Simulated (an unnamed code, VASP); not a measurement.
## One calculation of Ru, two programs

INCAR

```
ALGO = Fast ; EDIFF = 1E-7
ENCUT = 520 ; GGA = PS
ISIF = 2 ; ISMEAR = 0
LASPH = T ; LCHARG = F
LREAL = F ; LWAVE = F
NBANDS = 21 ; NELM = 100
PREC = Accurate ; SIGMA = 0.15
```

File KPOINTS:

```
k-points
0
Gamma
  18 18 10
```

The input POSCAR:

```
Ru
1.0
    2.5820973631      0.0000000000      0.0000000000
   -1.2910486816      2.2361619115      0.0000000000
    0.0000000000      0.0000000000      4.2523798378
Ru
2
Direct
    0.3633848245      0.7267696491      0.2500000000
    0.6366151755      0.2732303509      0.7500000000
```

Input for the unnamed code:

```yaml
crystal:
  lattice:
    - [2.5820973631, 0.0, 0.0]
    - [-1.2910486816, 2.2361619115, 0.0]
    - [0.0, 0.0, 4.2523798378]
  atoms:
    - { symbol: Ru, position: [0.3633848245, 0.7267696491, 0.25] }
    - { symbol: Ru, position: [0.6366151755, 0.2732303509, 0.75] }
basis:
  ecutwfc: 420
kpoints:
  mp_grid: { grid: [18, 18, 10] }
hamiltonian:
  xc: pbesol
  pseudopotentials: { kind: paw, paw: { folder: soft_1 } }
scf:
  occupations: { method: gaussian, width: 0.15 }
output:
  forces: true
  stress: true
  eigenvalues: true
```

Change from the starting cell: mode 5 frozen in at +0.140 Å, equal normal strain along x and y -0.0400.

Alike in both runs: task single point; functional PBEsol; k mesh 18 × 18 × 10; occupations gaussian, width 0.15 eV; no spin polarisation.

|  | VASP | unnamed code |
| --- | --- | --- |
| version | VASP 6.6.1 | unnamed code |
| potentials or method | VASP PAW PBE potentials, release 64 (Ru_pv) | scalar-relativistic, plane waves, PAW |
| plane-wave cutoff (eV) | 520 | 420 |
| valence electrons in the cell | 28 | 32 |

VASP gave:

```
gap on the k mesh at the Fermi level (eV)                     : none
pressure (GPa)                                                : 39.1
traceless stress, the component that is largest in VASP (GPa) : 12.21
rms of the force components (eV/Å)                            : 1.199
```

Task: Which values does the unnamed code return?

Result: gap on the k mesh at the Fermi level (eV): none; pressure (GPa): 39.0; traceless stress, the component that is largest in VASP (GPa): 12.23; rms of the force components (eV/Å): 1.195.

VASP's potentials were made for PBE, not for PBEsol, and the unnamed code warns of the same on its side. Atom by atom the forces differ by 0.004 eV/Å (rms over components). A gap of «none» marks a metal or a gap that the smearing closes. Both programs put the cell under a high pressure, so it lies far from rest at this level. The functional is the same, so the differences come from potentials, cutoffs and numerics. VASP's potentials hold 28 valence electrons a cell and the unnamed code's 32, so a difference there can come from the potentials and not from the codes.

How long it took:

- unnamed code: 6.2 s of wall time on 1 thread of an Intel Xeon 6975P-C (Granite Rapids), started by `dft run input.yaml --threads 1 --pin off --max-ram 2048MiB --backend cpu --events-out ev --progress --plain --runs-dir out`.

Each time is that of a single run on a shared host, so it is rough. A time includes anything else that the run computed. The unnamed code was a development build. These times show the scale of the cost.
